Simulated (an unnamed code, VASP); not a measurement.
TiHg: VASP beside the unnamed code

INCAR

```
SYSTEM = TiHg
  PREC = Accurate
  ENCUT = 520
  EDIFF = 1E-6
  ISMEAR = -1
  SIGMA = 0.08
  LREAL = .False.
  LASPH = .True.
  NELM = 80
  ALGO = Normal
  ISIF = 2
  LWAVE = .False.
  LCHARG = .True.
  LELF = .True.
  LVHAR = .True.
  NBANDS = 19
```

Contents of KPOINTS:

```
Automatic mesh
0
Gamma
  14 14 10
  0 0 0
```

POSCAR

```
TiHg
1.0
    3.0090000000      0.0000000000      0.0000000000
    0.0000000000      3.0090000000      0.0000000000
    0.0000000000      0.0000000000      3.9601800000
Ti Hg
1 1
Direct
    0.5000000000      0.5000000000      0.5000000000
    0.0000000000      0.0000000000      0.0000000000
```

Input for the unnamed code:

```yaml
crystal:
  lattice:
    - [3.009, 0.0, 0.0]
    - [0.0, 3.009, 0.0]
    - [0.0, 0.0, 3.96018]
  atoms:
    - { symbol: Ti, position: [0.5, 0.5, 0.5] }
    - { symbol: Hg, position: [0.0, 0.0, 0.0] }
kpoints:
  mp_grid: { grid: [14, 14, 10] }
  band_path:
    path:
      - [0.0, 0.0, 0.0]
      - [0.0, 0.5, 0.0]
      - [0.5, 0.5, 0.0]
      - [0.0, 0.0, 0.0]
      - [0.0, 0.0, 0.5]
      - [0.0, 0.5, 0.5]
      - [0.5, 0.5, 0.5]
      - [0.0, 0.0, 0.5]
      - [0.0, 0.5, 0.0]
    npoints: 5
scf:
  occupations: { method: fermi_dirac, width: 0.08 }
hamiltonian:
  xc: lda
  pseudopotentials: { kind: all_electron, lapw: { basis_error: 0.001 } }
output:
  forces: true
  stress: true
  eigenvalues: true
```

Change from the starting cell: zz strain of -2 %.

Alike in both runs: task single point; functional LDA; k mesh 14 × 14 × 10; occupations fermi-dirac, width 0.08 eV; no spin polarisation.

```csv
,VASP,unnamed code
version,VASP 6.6.1,unnamed code
potentials or method,"VASP PAW LDA potentials, release 64 (Ti_sv, Hg), cutoff 520 eV","all-electron LAPW, scalar-relativistic"
```

```tsv
	VASP	unnamed code	unnamed code less VASP
pressure (GPa)	-3.4	-4.3	-0.95
traceless stress, the component that is largest in VASP (GPa)	1.11	1.15	+0.042
```

LDA's correlation is that of Perdew and Zunger in VASP and of Perdew and Wang (1992) in the unnamed code. The unnamed code ran all-electron here, and VASP with PAW potentials.

Neither program's run includes spin-orbit coupling.

Cost of the runs:

|  | VASP | unnamed code |
| --- | --- | --- |
| wall time | not given | 35 s |
| run on | 1 core | 1 thread |
| processor | Intel Xeon Platinum 8488C (Sapphire Rapids) | Intel Xeon 6975P-C (Granite Rapids) |
| launch command | `mpirun -np 1 vasp_std > vasp.out` | `dft run input.yaml --threads 1 --pin off --max-ram 3072MiB --backend cpu --events-out ev --progress --plain --runs-dir out` |

Each time is that of a single run on a host shared with other jobs, which can slow it. A time includes anything else that the run computed. The unnamed code was a development build.
